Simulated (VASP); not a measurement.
Re, 1 atom in the cell. The structure is cubic, space group Im-3m (No. 229). The conventional cell has a = 3.114 Å, b = 3.114 Å, c = 3.114 Å, α = 90.00°, β = 90.00°, γ = 90.00°. Re (site symmetry m-3m) has 14 Re at 2.70 to 3.11 Å within 3.6 Å. This isn't the form of Re at room conditions, which is hcp.

```yaml
Program: VASP 6.6.1
Task: single point
Functional: PBE
Potentials_or_basis: VASP PAW PBE potentials, release 64 (Re)
Cutoff: 600 eV
k_mesh: 11 × 11 × 11
Occupations: fermi-dirac, width 0.05 eV
Spin: no spin polarisation
Dipole_correction: no
Further_INCAR_settings: ALGO = Normal; EDIFF = 1e-06; NBANDS = 10
```

Potentials or basis: VASP PAW PBE potentials, release 64 (Re).

Launch:

```bash
$ cat potpaw_PBE.64/Re/POTCAR > POTCAR
$ mpirun -np 1 vasp_std > vasp.out
```

Hardware: 1 thread of Intel Xeon 8481C, with other jobs on the host.

Problem. Estimate the wall time of this run.

Solution. Wall time 9.6 s on 1 thread of Intel Xeon 8481C, on a shared host, peak memory 0.14 GiB. Counts: scf iterations 11, k points 56.
